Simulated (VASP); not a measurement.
# Si (Fd-3m) in VASP: single point with PBE0

Aim: the single point of Si with PBE0.

Program: VASP 6.6.1. These are calculated values, not measurements. Logs are shortened: lines on timing, memory, paths and dates and some standing lists are left out, and cuts for length are marked.

**1. The cell of the first run**

The structure is cubic, space group Fd-3m (No. 227). The conventional cell has a = 5.434 Å, b = 5.434 Å, c = 5.434 Å, α = 90.00°, β = 90.00°, γ = 90.00°. Si (site symmetry -43m) has 4 Si at 2.35 Å within 3.1 Å.

**2. Single point, PBE0**

File POSCAR:

```
Si
1.0
    0.0000000000      2.7168139163      2.7168139163
    2.7168139163      0.0000000000      2.7168139163
    2.7168139163      2.7168139163      0.0000000000
Si
2
Direct
    0.0000000000      0.0000000000      0.0000000000
    0.2500000000      0.2500000000      0.2500000000
```

File INCAR.step1:

```
SYSTEM = Si
ALGO = Normal
EDIFF = 1E-5
ENCUT = 520
GGA = PE
ISIF = 2
ISMEAR = 0
LASPH = .TRUE.
LCHARG = .FALSE.
LREAL = .FALSE.
LWAVE = .TRUE.
NBANDS = 11
NELM = 100
PREC = Accurate
SIGMA = 0.01
```

File INCAR.step2:

```
SYSTEM = Si
AEXX = 0.25
ALGO = Normal
EDIFF = 1E-6
ENCUT = 520
GGA = PE
ISIF = 2
ISMEAR = 0
ISTART = 1
LASPH = .TRUE.
LCHARG = .FALSE.
LHFCALC = .TRUE.
LREAL = .FALSE.
LWAVE = .FALSE.
NBANDS = 11
NELM = 100
PREC = Accurate
PRECFOCK = Normal
SIGMA = 0.01
```

File KPOINTS:

```
k-points
0
G
  6 6 6
  0 0 0
```

Potentials or basis: VASP PAW PBE potentials, release 64 (Si).

Started as:

```
cat potpaw_PBE.64/Si/POTCAR > POTCAR
cp INCAR.step1 INCAR
mpirun -np 1 vasp_std > vasp.out
cp INCAR.step2 INCAR
mpirun -np 1 vasp_std > vasp.out
```

OUTCAR:

```text
SYSTEM = Si
   AEXX = 0.25
   EDIFF = 1E-6
   ENCUT = 520
   GGA = PE
   ISIF = 2
   ISMEAR = 0
   ISTART = 1
   LASPH = .TRUE.
   LHFCALC = .TRUE.
   LREAL = .FALSE.
   NELM = 100
   PREC = Accurate
   PRECFOCK = Normal

 ion  position               nearest neighbor table
   1  0.000  0.000  0.000-   2 2.35   2 2.35   2 2.35   2 2.35
   2  0.250  0.250  0.250-   1 2.35   1 2.35   1 2.35   1 2.35

  LATTYP: Found a face centered cubic cell.
 ALAT       =     5.4336278326

  Lattice vectors:

 A1 = (   0.0000000000,   2.7168139163,   2.7168139163)
 A2 = (   2.7168139163,   0.0000000000,   2.7168139163)
 A3 = (   2.7168139163,   2.7168139163,   0.0000000000)

Analysis of symmetry for initial positions (statically):
=====================================================================
 Subroutine PRICEL returns:
 Original cell was already a primitive cell.

 Routine SETGRP: Setting up the symmetry group for a
 face centered cubic supercell.

 Subroutine GETGRP returns: Found 48 space group operations
 (whereof 24 operations were pure point group operations)
 out of a pool of 48 trial point group operations.

The static configuration has the point symmetry T_d .
 The point group associated with its full space group is O_h .

Analysis of symmetry for dynamics (positions and initial velocities):
=====================================================================
 Subroutine PRICEL returns:
 Original cell was already a primitive cell.

 Routine SETGRP: Setting up the symmetry group for a
 face centered cubic supercell.

 Subroutine GETGRP returns: Found 48 space group operations
 (whereof 24 operations were pure point group operations)
 out of a pool of 48 trial point group operations.

The dynamic configuration has the point symmetry T_d .
 The point group associated with its full space group is O_h .

 Subroutine INISYM returns: Found 48 space group operations
 (whereof 24 operations are pure point group operations),
 and found     1 'primitive' translations

----------------------------------------------------------------------------------------

                                     Primitive cell

  volume of cell :      40.1060

  direct lattice vectors                    reciprocal lattice vectors
     0.000000000  2.716813916  2.716813916    -0.184039104  0.184039104  0.184039104
     2.716813916  0.000000000  2.716813916     0.184039104 -0.184039104  0.184039104
[... 93 lines left out ...]
   IALGO  =     38    algorithm
   IMIX   =      1    mixing-type and parameters
     AMIX     =   0.40;   BMIX     =  1.00
     AMIX_MAG =   1.60;   BMIX_MAG =  1.00
  volume/ion in A,a.u.               =      20.05       135.32
  Fermi-wavevector in a.u.,A,eV,Ry     =   0.956537  1.807592 12.448818  0.914962
  Thomas-Fermi vector in A             =   2.085474
   LORBIT       =      0    0 simple, 1 ext, 2 COOP (PROOUT), +10 PAW based schemes
   GGA     = PE    functional components
   LHFCALC =     T    Hartree Fock is set to
   PRECFOCK=normal    Normal, Fast or Accurate (Low or Medium for compatibility)
   ENCUT4O =  -1.0   cutoff for four orbital integrals eV
   NKREDX  =     1    reduce k-point grid by
   NKREDY  =     1    reduce k-point grid by
   NKREDZ  =     1    reduce k-point grid by
   AEXX    =    0.2500 exact exchange contribution
   HFSCREEN=    0.0000 screening length (either q_TF or 0.3 A-1)
   HFSCREENC=   0.0000 screening length for correlation (either q_TF or 0.3 A-1)
   ENCUTFOCK=  -1.0 apply spherical cutoff to Coloumb kernel
   IVDW    =     0    specifies the selected vdW correction
   LEPSILON=     F    determine dielectric tensor
   LRPA    =     F    only Hartree local field effects (RPA)
 non-spin polarized calculation
 Gauss-broadening in eV      SIGMA  =   0.01
  energy-cutoff  :      520.00
  volume of cell :       40.11
 maximum number of plane-waves:      1106
 NGX is ok and might be reduce to    30
  NGX = 24; NGY = 24; NGZ = 24

 number of electron       8.0000000 magnetization

 Free energy of the ion-electron system (eV)
  ---------------------------------------------------
  ext. energy  EPLUGINS =         0.00000000
  ---------------------------------------------------
  free energy    TOTEN  =       -13.56471424 eV

  energy without entropy =      -13.56471424  energy(sigma->0) =      -13.56471424

 E-fermi :   5.1751     XC(G=0):  -7.4497

 val. band max:        5.1147428645   @ k =   0.0000   0.0000   0.0000
 cond. band min:       7.0891499763   @ k =   0.5000   0.5000   0.0000
 fundamental gap:      1.9744071118
 Fermi energy:         5.1750624894

 k-point     1 :       0.0000    0.0000    0.0000
  band No.  band energies     occupation
      1      -8.2590      2.00000
      2       5.1147      2.00000
      3       5.1147      2.00000
      4       5.1147      2.00000
      5       9.1262      0.00000
      6       9.1262      0.00000
      7       9.1262      0.00000
      8      10.1129      0.00000
      9      14.6086      0.00000
     10      14.6301      0.00000
     11      14.6301      0.00000
[... 197 lines left out ...]
 k-point    16 :      -0.3333    0.5000    0.1667
  band No.  band energies     occupation
      1      -3.5020      2.00000
      2      -3.5020      2.00000
      3       1.0947      2.00000
      4       1.0947      2.00000
      5       9.2781      0.00000
      6       9.2781      0.00000
      7      13.6630      0.00000
      8      13.6630      0.00000
      9      17.7500      0.00000
     10      17.7500      0.00000
     11      20.1717      0.00000

------------------------ aborting loop because EDIFF is reached ----------------------------------------

  FORCE on cell =-STRESS in cart. coord.  units (eV):
  Direction    XX          YY          ZZ          XY          YZ          ZX
  --------------------------------------------------------------------------------------
  -------------------------------------------------------------------------------------
  Total       -0.0363540     -0.0363540     -0.0363540      0.0000000      0.0000000      0.0000000
  in kB       -1.4522882     -1.4522882     -1.4522882      0.0000000      0.0000000      0.0000000
  external PRESSURE =      -1.4522882 kB  Pullay stress =       0.0000000 kB

 VOLUME and BASIS-vectors are now :
 -----------------------------------------------------------------------------
  energy-cutoff  :      520.00
  volume of cell :       40.11
      direct lattice vectors                 reciprocal lattice vectors
     0.000000000  2.716813916  2.716813916    -0.184039104  0.184039104  0.184039104
     2.716813916  0.000000000  2.716813916     0.184039104 -0.184039104  0.184039104
     2.716813916  2.716813916  0.000000000     0.184039104  0.184039104 -0.184039104

 POSITION                                       TOTAL-FORCE (eV/Angst)
 -----------------------------------------------------------------------------------
      0.00000      0.00000      0.00000         0.000000      0.000000      0.000000
      1.35841      1.35841      1.35841        -0.000000     -0.000000     -0.000000
 -----------------------------------------------------------------------------------
    total drift:                               -0.000000      0.000000     -0.000000

  FREE ENERGIE OF THE ION-ELECTRON SYSTEM (eV)
  ---------------------------------------------------
  free  energy   TOTEN  =       -13.5647142405 eV

  energy  without entropy=      -13.5647142405  energy(sigma->0) =      -13.56471424
```

OSZICAR.step1:

```text
N       E                     dE             d eps       ncg     rms          rms(c)
DAV:   1     0.567059405178E+01    0.56706E+01   -0.32175E+03   352   0.565E+02
DAV:   2    -0.104669033461E+02   -0.16137E+02   -0.15341E+02   454   0.820E+01
DAV:   3    -0.110011341424E+02   -0.53423E+00   -0.53302E+00   443   0.126E+01
DAV:   4    -0.110048628837E+02   -0.37287E-02   -0.37284E-02   433   0.136E+00
DAV:   5    -0.110048990359E+02   -0.36152E-04   -0.36152E-04   440   0.120E-01    0.489E+00
DAV:   6    -0.108780892956E+02    0.12681E+00   -0.71891E-02   388   0.110E+00    0.298E+00
DAV:   7    -0.108201244436E+02    0.57965E-01   -0.13891E-01   394   0.165E+00    0.185E-01
DAV:   8    -0.108214615139E+02   -0.13371E-02   -0.60683E-03   403   0.421E-01    0.817E-02
DAV:   9    -0.108216771114E+02   -0.21560E-03   -0.20469E-04   444   0.873E-02    0.597E-02
DAV:  10    -0.108217034965E+02   -0.26385E-04   -0.22857E-05   411   0.275E-02    0.581E-03
DAV:  11    -0.108217041275E+02   -0.63094E-06   -0.20365E-06   281   0.758E-03
   1 F= -.10821704E+02 E0= -.10821704E+02  d E =-.100518E-26
```

It took 9.6 min on 1 thread of Intel Xeon Platinum 8488C (Sapphire Rapids), shared host; peak memory 0.17 GiB.

Results:

```yaml
Free_energy: -13.5647 eV
Pressure: -0.1 GPa
Band_gap_on_the_k_mesh: 1.97 eV (least direct gap 4.01 eV)
```

Levels at points of the mesh, in eV from the valence-band top:
```tsv
k point	band 1	band 2	band 3	band 4	band 5	band 6	band 7	band 8	band 9
(0.00, 0.00, 0.00)	-13.37	0.00	0.00	0.00	4.01	4.01	4.01	5.00	9.49
(0.50, 0.00, 0.00)	-10.78	-7.80	-1.33	-1.33	2.92	4.84	4.84	9.33	12.55
(0.50, 0.50, 0.00)	-8.75	-8.75	-3.17	-3.17	1.97	1.97	12.22	12.22	12.98
```

Caveat: the PAW data sets were made with another functional, which shifts forces and pressure a little.
